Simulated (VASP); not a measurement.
## Na3AlO3: single point with PBE

Na3AlO3:

```
Na Al O
1.0
     7.12671    0.00000    0.00000
    -3.56336    6.17191    0.00000
     0.00000    0.00000    6.14364
Na Al O
3 1 3
Direct
  0.33333 0.66667 0.00000
  0.66667 0.33333 0.00000
  0.00000 0.00000 0.50000
  0.00000 0.00000 0.00000
  0.50000 0.00000 0.00000
  0.00000 0.50000 0.00000
  0.50000 0.50000 0.00000
```

The cell was generated, and may not be a known phase.

* Program: VASP 6.6.1
* Task: single point
* Functional: PBE
* Potentials or basis: VASP PAW PBE potentials, release 64 (Na_pv, Al, O)
* Cutoff: 600 eV
* k mesh: 3 × 3 × 3
* Occupations: gaussian, width 0.15 eV
* Spin: no spin polarisation

```yaml
Pressure: 0.1 GPa
Band_gap_on_the_k_mesh: zero (bands 21 and 22 overlap by 0.06 eV)
```

Stress tensor (GPa, compression positive):
```
-0.02  0.00  0.00
 0.00 -0.02  0.00
 0.00  0.00  0.28
```

Levels at points of the mesh, in eV from the Fermi level:
| k point | band 18 | band 19 | band 20 | band 21 | band 22 | band 23 | band 24 | band 25 |
| --- | --- | --- | --- | --- | --- | --- | --- | --- |
| (0.00, 0.00, 0.00) | -0.08 | -0.08 | 0.00 | 0.00 | 0.10 | 1.00 | 2.67 | 2.82 |

Wall time 5.3 min on 1 thread of Intel Xeon 8481C (shared host), peak memory 0.44 GiB.

Caveat: semilocal functionals underestimate gaps, and a narrow one can read as zero.
